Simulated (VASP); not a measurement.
# BaCrF6 (R-3m) in VASP: single point with LDA+U

Aim: the single point of BaCrF6 with LDA+U.

All numbers are computed with VASP 6.6.1; they aren't measurements. Logs are shortened: lines on timing, memory, paths and dates and some standing lists are left out, and cuts for length are marked.

## Step 1: The cell of the first run

Symmetry: R-3m, No. 166, trigonal system. The conventional cell has a = 7.328 Å, b = 7.328 Å, c = 7.137 Å, α = 90.00°, β = 90.00°, γ = 120.00°. Within 3.6 Å of Ba (site symmetry -3m) lie 12 F at 2.70 to 3.00 Å and 2 Cr at 3.57 Å. Cr (site symmetry -3m) has 6 F at 1.83 Å within 2.4 Å. F (site symmetry m) has 1 Cr at 1.83 Å within 2.4 Å.

## Step 2: Single point, LDA+U, collinear spin, zero start

INCAR reads:

```
SYSTEM = BaCrF6
PREC = Accurate
ENCUT = 520
EDIFF = 1E-6
ISMEAR = 0
SIGMA = 0.05
LREAL = .FALSE.
LASPH = .TRUE.
NELM = 150
ALGO = Normal
ISIF = 2
LWAVE = .FALSE.
LCHARG = .TRUE.
ISPIN = 2
MAGMOM = 0 0 0 0 0 0 0 0
LORBIT = 11
LMAXMIX = 4
LDAU = .TRUE.
LDAUTYPE = 1
LDAUL = -1 2 -1
LDAUU = 0 8 0
LDAUJ = 0 0.7 0
LDAUPRINT = 1
GGA = CA
LELF = .TRUE.
LVHAR = .TRUE.
NBANDS = 46
```

KPOINTS reads:

```
regular mesh
0
G
  4 4 4
  0 0 0
```

POSCAR reads:

```
BaCrF6
1.0
    3.6639988200      2.1154107000      2.3789998200
   -3.6639988200      2.1154107000      2.3789998200
    0.0000000000     -4.2308214000      2.3789998200
Ba Cr F
1 1 6
Direct
    0.5000000000      0.5000000000      0.5000000000
    0.0000000000      0.0000000000      0.0000000000
    0.2600000000      0.8970000000      0.2600000000
    0.2600000000      0.2600000000      0.8970000000
    0.8970000000      0.2600000000      0.2600000000
    0.7400000000      0.1030000000      0.7400000000
    0.1030000000      0.7400000000      0.7400000000
    0.7400000000      0.7400000000      0.1030000000
```

Potentials or basis: VASP PAW LDA potentials, release 64 (Ba_sv, Cr_pv, F).

On the command line:

```console
$ cat potpaw_LDA.64/Ba_sv/POTCAR potpaw_LDA.64/Cr_pv/POTCAR potpaw_LDA.64/F/POTCAR > POTCAR
$ mpirun -np 1 vasp_std > vasp.out
```

OUTCAR:

```text
SYSTEM = BaCrF6
   PREC = Accurate
   ENCUT = 520
   EDIFF = 1E-6
   ISMEAR = 0
   LREAL = .FALSE.
   LASPH = .TRUE.
   NELM = 150
   ISIF = 2
   ISPIN = 2
   LORBIT = 11
   GGA = CA

 ion  position               nearest neighbor table
   1  0.500  0.500  0.500-   4 2.70   8 2.70   5 2.70   6 2.70   7 2.70   3 2.70   8 3.00   4 3.00
                             7 3.00   6 3.00   3 3.00   5 3.00   2 3.57   2 3.57
   2  0.000  0.000  0.000-   4 1.83   8 1.83   5 1.83   6 1.83   7 1.83   3 1.83   1 3.57   1 3.57

   3  0.260  0.897  0.260-   2 1.83   1 2.70   1 3.00
   4  0.260  0.260  0.897-   2 1.83   1 2.70   1 3.00
   5  0.897  0.260  0.260-   2 1.83   1 2.70   1 3.00
   6  0.740  0.103  0.740-   2 1.83   1 2.70   1 3.00
   7  0.103  0.740  0.740-   2 1.83   1 2.70   1 3.00
   8  0.740  0.740  0.103-   2 1.83   1 2.70   1 3.00

  LATTYP: Found a trigonal (rhomboedric) cell.
 ALAT       =     4.8538118899
 COS(alpha) =    -0.1396585720

  Lattice vectors:

 A1 = (   3.6639988200,   2.1154107000,   2.3789998200)
 A2 = (  -3.6639988200,   2.1154107000,   2.3789998200)
 A3 = (   0.0000000000,  -4.2308214000,   2.3789998200)

Analysis of symmetry for initial positions (statically):
=====================================================================
 Subroutine PRICEL returns:
 Original cell was already a primitive cell.

 Routine SETGRP: Setting up the symmetry group for a
 trigonal (rhombohedral) supercell.

 Subroutine GETGRP returns: Found 12 space group operations
 (whereof 12 operations were pure point group operations)
 out of a pool of 12 trial point group operations.

The static configuration has the point symmetry D_3d.

Analysis of symmetry for dynamics (positions and initial velocities):
=====================================================================
 Subroutine PRICEL returns:
 Original cell was already a primitive cell.

 Routine SETGRP: Setting up the symmetry group for a
 trigonal (rhombohedral) supercell.

 Subroutine GETGRP returns: Found 12 space group operations
 (whereof 12 operations were pure point group operations)
 out of a pool of 12 trial point group operations.

The dynamic configuration has the point symmetry D_3d.

Analysis of structural, dynamic, and magnetic symmetry:
=====================================================================
 Subroutine PRICEL returns:
 Original cell was already a primitive cell.

 Routine SETGRP: Setting up the symmetry group for a
 trigonal (rhombohedral) supercell.

 Subroutine GETGRP returns: Found 12 space group operations
 (whereof 12 operations were pure point group operations)
 out of a pool of 12 trial point group operations.

The overall configuration has the point symmetry D_3d.

 Subroutine INISYM returns: Found 12 space group operations
 (whereof 12 operations are pure point group operations),
 and found     1 'primitive' translations

----------------------------------------------------------------------------------------

                                     Primitive cell

  volume of cell :     110.6358

  direct lattice vectors                    reciprocal lattice vectors
     3.663998820  2.115410700  2.378999820     0.136462926  0.078786907  0.140114905
    -3.663998820  2.115410700  2.378999820    -0.136462926  0.078786907  0.140114905
     0.000000000 -4.230821400  2.378999820     0.000000000 -0.157573815  0.140114905

  length of vectors
     4.853811896  4.853811896  4.853811890     0.210859416  0.210859416  0.210859417

  position of ions in fractional coordinates (direct lattice)
     0.500000000  0.500000000  0.500000000
     0.000000000  0.000000000  0.000000000
     0.260000000  0.897000000  0.260000000
     0.260000000  0.260000000  0.897000000
     0.897000000  0.260000000  0.260000000
     0.740000000  0.103000000  0.740000000
     0.103000000  0.740000000  0.740000000
     0.740000000  0.740000000  0.103000000

  ion indices of the primitive-cell ions
   primitive index   ion index
                 1           1
                 2           2
                 3           3
                 4           4
                 5           5
                 6           6
                 7           7
                 8           8

----------------------------------------------------------------------------------------

 KPOINTS: regular mesh

Automatic generation of k-mesh.
[... 59 lines left out ...]
   NFREE  =      0    steps in history (QN), initial steepest desc. (CG)
   ISIF   =      2    stress and relaxation
   ISYM   =      2    0-nonsym 1-usesym 2-fastsym
   POTIM  = 0.5000    time-step for ionic-motion
   TEBEG  =    0.0;   TEEND  =   0.0 temperature during run
   PSTRESS=    0.0 pullay stress
   NELECT =      64.0000    total number of electrons
   NUPDOWN=      -1.0000    fix difference up-down
   EMIN   =  10.00;   EMAX   =-10.00  energy-range for DOS
   EFERMI =   0.00;   METHOD = LEGACY
   ISMEAR =     0;   SIGMA  =   0.05  broadening in eV -4-tet -1-fermi 0-gaus
   EFERMI_NEDOS =   21; number of points for ismear=-14 and -15
   IALGO  =     38    algorithm
   IMIX   =      4    mixing-type and parameters
     AMIX     =   0.40;   BMIX     =  1.00
     AMIX_MAG =   1.60;   BMIX_MAG =  1.00
  volume/ion in A,a.u.               =      13.83        93.33
  Fermi-wavevector in a.u.,A,eV,Ry     =   1.364069  2.577716 25.316137  1.860684
  Thomas-Fermi vector in A             =   2.490417
   LORBIT       =     11    0 simple, 1 ext, 2 COOP (PROOUT), +10 PAW based schemes
 LDA+U is selected, type is set to LDAUTYPE =  1
   angular momentum for each species LDAUL =    -1    2   -1
   U (eV)           for each species LDAUU =   0.0  8.0  0.0
   J (eV)           for each species LDAUJ =   0.0  0.7  0.0
   GGA     = CA    functional components
   LHFCALC =     F    Hartree Fock is set to
   AEXX    =    0.0000 exact exchange contribution
   IVDW    =     0    specifies the selected vdW correction
   LEPSILON=     F    determine dielectric tensor
   LRPA    =     F    only Hartree local field effects (RPA)
 spin polarized calculation
 Gauss-broadening in eV      SIGMA  =   0.05
  energy-cutoff  :      520.00
  volume of cell :      110.64
 maximum number of plane-waves:      3020
   NGX = 19   NGY = 19   NGZ = 19

 number of electron      64.0000061 magnetization      -0.0000000

atom =   2  type =  2  l = 2

 onsite density matrix

spin component  1

  0.2624 -0.0000  0.0000 -0.1154  0.0000
 -0.0000  0.2313  0.0000 -0.0000 -0.1154
  0.0000  0.0000  0.9684 -0.0000 -0.0000
 -0.1154 -0.0000 -0.0000  0.2313  0.0000
  0.0000 -0.1154 -0.0000  0.0000  0.2624

spin component  2

  0.2624 -0.0000  0.0000 -0.1154  0.0000
 -0.0000  0.2313  0.0000  0.0000 -0.1154
  0.0000  0.0000  0.9684 -0.0000 -0.0000
 -0.1154  0.0000 -0.0000  0.2313  0.0000
  0.0000 -0.1154 -0.0000  0.0000  0.2624

 occupancies and eigenvectors

  o =  0.1304  v =  0.0000  0.0000  0.0000  0.0000  0.0000  0.0000 -0.7528 -0.0000  0.0000 -0.6583      0.0000  0.0000  0.0000  0.0000  0.0000  0.0000  0.0000  0.0000  0.0000  0.0000
  o =  0.1304  v =  0.0000  0.0000  0.0000  0.0000  0.0000  0.6583  0.0000 -0.0000  0.7528 -0.0000      0.0000  0.0000  0.0000  0.0000  0.0000  0.0000  0.0000  0.0000  0.0000  0.0000
  o =  0.1304  v =  0.0000 -0.7528 -0.0000 -0.0000 -0.6583  0.0000  0.0000  0.0000  0.0000  0.0000      0.0000  0.0000  0.0000  0.0000  0.0000  0.0000  0.0000  0.0000  0.0000  0.0000
  o =  0.1304  v =  0.6583  0.0000 -0.0000  0.7528 -0.0000  0.0000  0.0000  0.0000  0.0000  0.0000      0.0000  0.0000  0.0000  0.0000  0.0000  0.0000  0.0000  0.0000  0.0000  0.0000
  o =  0.3633  v =  0.0000  0.0000  0.0000  0.0000  0.0000  0.0000 -0.6583  0.0000  0.0000  0.7528      0.0000  0.0000  0.0000  0.0000  0.0000  0.0000  0.0000  0.0000  0.0000  0.0000
  o =  0.3633  v =  0.0000  0.0000  0.0000  0.0000  0.0000 -0.7528  0.0000 -0.0000  0.6583 -0.0000      0.0000  0.0000  0.0000  0.0000  0.0000  0.0000  0.0000  0.0000  0.0000  0.0000
  o =  0.3633  v =  0.0000 -0.6583  0.0000 -0.0000  0.7528  0.0000  0.0000  0.0000  0.0000  0.0000      0.0000  0.0000  0.0000  0.0000  0.0000  0.0000  0.0000  0.0000  0.0000  0.0000
  o =  0.3633  v = -0.7528  0.0000 -0.0000  0.6583 -0.0000  0.0000  0.0000  0.0000  0.0000  0.0000      0.0000  0.0000  0.0000  0.0000  0.0000  0.0000  0.0000  0.0000  0.0000  0.0000
  o =  0.9684  v =  0.0000  0.0000  0.0000  0.0000  0.0000  0.0000  0.0000  1.0000  0.0000 -0.0000      0.0000  0.0000  0.0000  0.0000  0.0000  0.0000  0.0000  0.0000  0.0000  0.0000
  o =  0.9684  v =  0.0000  0.0000  1.0000  0.0000 -0.0000  0.0000  0.0000  0.0000  0.0000  0.0000      0.0000  0.0000  0.0000  0.0000  0.0000  0.0000  0.0000  0.0000  0.0000  0.0000

 number of electron      64.0000061 magnetization       0.0000000

 Free energy of the ion-electron system (eV)
  ---------------------------------------------------
  ext. energy  EPLUGINS =         0.00000000
  ---------------------------------------------------
  free energy    TOTEN  =       -43.78342845 eV

  energy without entropy =      -43.78342845  energy(sigma->0) =      -43.78342845

 E-fermi :  -0.4297     XC(G=0): -10.3748

 val. band max:       -0.6913310424   @ k =   0.5000   0.0000  -0.0000
 cond. band min:       1.7939020656   @ k =   0.0000   0.0000   0.0000
 fundamental gap:      2.4852331080
 Fermi energy:        -0.4297022040

 spin component 1

 k-point     1 :       0.0000    0.0000    0.0000
  band No.  band energies     occupation
      1     -44.5276      1.00000
      2     -44.5276      1.00000
      3     -43.1820      1.00000
      4     -24.7314      1.00000
      5     -21.9474      1.00000
      6     -21.3035      1.00000
[... 600 lines left out ...]
     43      11.9023      0.00000
     44      11.9023      0.00000
 Fermi energy:        -0.4297022040

 spin component 2

 k-point     1 :       0.0000    0.0000    0.0000
  band No.  band energies     occupation
      1     -44.5276      1.00000
      2     -44.5276      1.00000
      3     -43.1820      1.00000
      4     -24.7314      1.00000
      5     -21.9474      1.00000
      6     -21.3035      1.00000
[... 600 lines left out ...]
     43      11.9023      0.00000
     44      11.9023      0.00000
 [bands above 44 left out]

------------------------ aborting loop because EDIFF is reached ----------------------------------------

  FORCE on cell =-STRESS in cart. coord.  units (eV):
  Direction    XX          YY          ZZ          XY          YZ          ZX
  --------------------------------------------------------------------------------------
  -------------------------------------------------------------------------------------
  Total       -1.7511662     -1.7511662     -0.8502273      0.0000000      0.0000000      0.0000000
  in kB      -25.3595929    -25.3595928    -12.3126052      0.0000000      0.0000000      0.0000000
  external PRESSURE =     -21.0105970 kB  Pullay stress =       0.0000000 kB

 VOLUME and BASIS-vectors are now :
 -----------------------------------------------------------------------------
  energy-cutoff  :      520.00
  volume of cell :      110.64
      direct lattice vectors                 reciprocal lattice vectors
     3.663998820  2.115410700  2.378999820     0.136462926  0.078786907  0.140114905
    -3.663998820  2.115410700  2.378999820    -0.136462926  0.078786907  0.140114905
     0.000000000 -4.230821400  2.378999820     0.000000000 -0.157573815  0.140114905

 POSITION                                       TOTAL-FORCE (eV/Angst)
 -----------------------------------------------------------------------------------
      0.00000      0.00000      3.56850        -0.000000      0.000000      0.000000
      0.00000      0.00000      0.00000        -0.000000      0.000000      0.000000
     -2.33397      1.34752      3.37104        -0.096795      0.055884      0.407258
      0.00000     -2.69503      3.37104        -0.000000     -0.111769      0.407258
      2.33397      1.34752      3.37104         0.096795      0.055884      0.407258
      2.33397     -1.34752      3.76596         0.096795     -0.055884     -0.407258
     -2.33397     -1.34752      3.76596        -0.096795     -0.055884     -0.407258
      0.00000      2.69503      3.76596        -0.000000      0.111769     -0.407258
 -----------------------------------------------------------------------------------
    total drift:                               -0.000000      0.000000     -0.000000

  FREE ENERGIE OF THE ION-ELECTRON SYSTEM (eV)
  ---------------------------------------------------
  free  energy   TOTEN  =       -43.7834284499 eV

  energy  without entropy=      -43.7834284499  energy(sigma->0) =      -43.78342845

 total charge

# of ion       s       p       d       tot
------------------------------------------
    1        1.985   5.627   0.171   7.783
    2        0.680   6.509   3.872  11.061
    3        1.733   4.333   0.000   6.066
    4        1.733   4.333   0.000   6.066
    5        1.733   4.333   0.000   6.066
    6        1.733   4.333   0.000   6.066
    7        1.733   4.333   0.000   6.066
    8        1.733   4.333   0.000   6.066
--------------------------------------------------
tot         13.062  38.136   4.043  55.241

 magnetization (x)

# of ion       s       p       d       tot
------------------------------------------
    1        0.000   0.000  -0.000   0.000
    2       -0.000   0.000   0.000   0.000
    3        0.000   0.000   0.000   0.000
    4        0.000   0.000   0.000   0.000
    5        0.000   0.000   0.000   0.000
    6        0.000   0.000   0.000   0.000
    7        0.000   0.000   0.000   0.000
    8        0.000   0.000   0.000   0.000
--------------------------------------------------
tot         -0.000   0.000   0.000   0.000
```

It took 3.6 min on 1 thread of Intel Xeon (Emerald Rapids), shared host; peak memory 0.25 GiB.

Results:

| Quantity | Value |
| --- | --- |
| Free energy | -43.7834 eV |
| Pressure | -2.1 GPa |
| Largest force | 0.422 eV/Å |
| Band gap on the k mesh | 2.49 eV (least direct gap 2.53 eV) |
| Net moment | 0.00 μB per cell |
| Valence electrons inside the program's atomic spheres | Ba 7.78; Cr 11.06; F 6.07 |

Forces on the atoms (eV/Å):
```
Ba   0.000  0.000  0.000
Cr   0.000  0.000  0.000
F   -0.097  0.056  0.407
F    0.000 -0.112  0.407
F    0.097  0.056  0.407
F    0.097 -0.056 -0.407
F   -0.097 -0.056 -0.407
F    0.000  0.112 -0.407
```

Eigenvalues of the final occupation matrices:
```tsv
site	spin	trace	eigenvalues
site 2 d	1	1.96	0.13 0.13 0.36 0.36 0.97
site 2 d	2	1.96	0.13 0.13 0.36 0.36 0.97
```

Caveat: no moment was typed at the start, so none could form; spin-orbit coupling is left out, which moves the levels of the heavy elements.
